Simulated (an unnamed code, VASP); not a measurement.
# Two plane-wave programs on AgBr

File POSCAR:

```
AgBr
1.0
    0.0000000000      2.9395905220      2.9395905220
    2.9395905220      0.0000000000      2.9395905220
    2.9395905220      2.9395905220      0.0000000000
Ag Br
1 1
Direct
    0.0000000000      0.0000000000      0.0000000000
    0.5000000000      0.5000000000      0.5000000000
```

Contents of INCAR.step1:

```
SYSTEM = AgBr
ALGO     = Normal         ! electronic algorithm
EDIFF    = 1E-5           ! SCF threshold, eV
ENCUT    = 440            ! plane-wave cutoff, eV
GGA      = PE             ! functional
GGA_COMPAT= .FALSE.      
ISMEAR   = -1             ! smearing method
LASPH    = .TRUE.         ! aspherical terms in the spheres
LCHARG   = .FALSE.        ! write CHGCAR
LREAL    = .FALSE.        ! projectors in reciprocal space
LWAVE    = .TRUE.         ! write WAVECAR
NBANDS   = 16             ! bands
NELM     = 120            ! most SCF steps
PREC     = Accurate       ! precision mode
SIGMA    = 0.02           ! smearing width, eV
```

INCAR.step2

```
SYSTEM = AgBr
ALGO     = Normal         ! electronic algorithm
EDIFF    = 1E-8           ! SCF threshold, eV
ENCUT    = 440            ! plane-wave cutoff, eV
GGA_COMPAT= .FALSE.      
ISIF     = 2              ! what is computed and relaxed
ISMEAR   = -1             ! smearing method
ISTART   = 1            
LASPH    = .TRUE.         ! aspherical terms in the spheres
LCHARG   = .FALSE.        ! write CHGCAR
LEFG     = .TRUE.       
LMIXTAU  = .TRUE.       
LREAL    = .FALSE.        ! projectors in reciprocal space
LWAVE    = .FALSE.        ! write WAVECAR
METAGGA  = R2SCAN         ! meta-GGA
NBANDS   = 16             ! bands
NELM     = 120            ! most SCF steps
PREC     = Accurate       ! precision mode
SIGMA    = 0.02           ! smearing width, eV
```

KPOINTS

```
k-points
0
G
  7 7 7
  0 0 0
```

Input for the unnamed code:

```yaml
crystal:
  lattice:
    - [0.0, 2.939590522, 2.939590522]
    - [2.939590522, 0.0, 2.939590522]
    - [2.939590522, 2.939590522, 0.0]
  atoms:
    - { symbol: Ag, position: [0.0, 0.0, 0.0] }
    - { symbol: Br, position: [0.5, 0.5, 0.5] }
kpoints:
  mp_grid: { grid: [7, 7, 7] }
scf:
  occupations: { method: fermi_dirac, width: 0.02 }
hamiltonian:
  xc: r2scan
  pseudopotentials: { kind: paw }
output:
  forces: true
  stress: true
  eigenvalues: true
  efg: { contact_densities: true }
  write_density: true
  write_potential: true
  elf: true
  volumetric_format: npy
```

Change from the starting cell: volume scaled by 1.05, PAW files.

Alike in both runs: task electric field gradients; functional r2SCAN; k mesh 7 × 7 × 7; occupations fermi-dirac, width 0.02 eV; no spin polarisation.

|  | VASP | unnamed code |
| --- | --- | --- |
| version | VASP 6.6.1 | unnamed code |
| potentials or method | VASP PAW PBE potentials, release 64 (Ag, Br) | PAW with the unnamed code's default frozen-core files, scalar-relativistic |
| plane-wave cutoff (eV) | 440 | 500 |
| valence electrons in the cell | 18 | 26 |

|  | VASP | unnamed code | unnamed code less VASP |
| --- | --- | --- | --- |
| gap on the k mesh at the Fermi level (eV) | 1.32 | 1.36 | +0.046 |
| pressure (GPa) | -2.0 | -1.9 | +0.06 |

VASP's potentials were made for PBE, not for r2SCAN. The functional is the same, so the differences come from potentials, cutoffs and numerics. VASP's potentials hold 18 valence electrons a cell and the unnamed code's 26, so a difference there can come from the potentials and not from the codes.

Cost of the runs:

- unnamed code: 9.9 s of wall time on 1 thread of an Arm Neoverse N1, started by `dft run input.yaml --threads 1 --pin off --max-ram 2048MiB --backend cpu --events-out ev --progress --plain --runs-dir out`.

Each run was timed once on a shared host, so it is rough. A run may also have computed things that aren't shown. The unnamed code was a development build.
